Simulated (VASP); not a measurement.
A run of VASP 6.6.1 is set up as follows.

The input INCAR:

```
PREC = Accurate
ENCUT = 500
EDIFF = 1E-6
ISMEAR = 0
SIGMA = 0.2
LREAL = F
LASPH = T
NELM = 120
ALGO = Normal
ISIF = 2
LWAVE = F
LCHARG = T
GGA = PE
LELF = T
LVHAR = T
NBANDS = 42
GGA_COMPAT = F
```

File KPOINTS:

```
Automatic mesh
0
Gamma
  4 4 4
```

The input POSCAR:

```
TiMo4
1.0
    4.6509596230      0.0000000000      0.0000000000
    0.0000000000      4.6509596230      0.0000000000
    0.0000000000      0.0000000000      4.6509596230
Ti Mo
1 4
Direct
    0.5000000000      0.5000000000      0.5000000000
    0.5000000000      0.0000000000      0.0000000000
    0.0000000000      0.5000000000      0.0000000000
    0.0000000000      0.0000000000      0.5000000000
    0.0000000000      0.0000000000      0.0000000000
```

Potentials or basis: VASP PAW PBE potentials, release 64 (Ti_sv, Mo_sv).

Launch:

```bash
$ cat potpaw_PBE.64/Ti_sv/POTCAR potpaw_PBE.64/Mo_sv/POTCAR > POTCAR
$ mpirun -np 1 vasp_std > vasp.out
```

Predict the band gap on the k mesh.

zero (bands 34 and 35 overlap by 1.78 eV).

Estimate the pressure.

1.4 GPa.

Run time: the PBE single point behind this (5 atoms in its input) needed 64 s of wall time on one MPI rank of Intel Xeon 8481C. The host was shared, so the time is rough.
